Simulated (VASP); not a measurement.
A run of VASP 6.6.1:

Contents of INCAR:

```
SYSTEM = Ga2O3
  ALGO = Normal
  EDIFF = 1E-6
  ENCUT = 600
  GGA = PE
  GGA_COMPAT = .False.
  ISIF = 2
  ISMEAR = 0
  KPAR = 4
  LASPH = .True.
  LCHARG = .True.
  LREAL = .False.
  LVHAR = .True.
  LWAVE = .False.
  NBANDS = 55
  NELM = 120
  PREC = Accurate
  SIGMA = 0.05
```

KPOINTS

```
k-points
0
Gamma
  10 10 6
  0 0 0
```

Contents of POSCAR:

```
Ga2O3
1.0
    5.9160590369     -1.4646686970      0.0117797520
    5.9160590369      1.4646686970      0.0117797520
   -1.3325872907      0.0000000000      5.8503865487
Ga O
4 6
Direct
    0.0899134338      0.0899134338      0.7947233214
    0.9100865662      0.9100865662      0.2052766786
    0.6585007298      0.6585007298      0.3141978958
    0.3414992702      0.3414992702      0.6858021042
    0.1634883771      0.1634883771      0.1092060624
    0.8365116229      0.8365116229      0.8907939376
    0.1737013129      0.1737013129      0.5643594349
    0.8262986871      0.8262986871      0.4356405651
    0.4960195696      0.4960195696      0.2566813611
    0.5039804304      0.5039804304      0.7433186389
```

Potentials or basis: VASP PAW PBE potentials, release 64 (Ga_d, O).

Command:

```sh
$ cat potpaw_PBE.64/Ga_d/POTCAR potpaw_PBE.64/O/POTCAR > POTCAR
$ mpirun -np 4 vasp_std > vasp.out
```

Hardware: 4 MPI ranks on Oxide Virtual Turin-like Processor (shared host).

Question: Estimate the wall time of this run.

Answer: Run time: 18 min on 4 MPI ranks on Oxide Virtual Turin-like Processor, with other jobs on the host, peak memory 0.92 GiB a rank. Counts: scf iterations 15, k points 172.
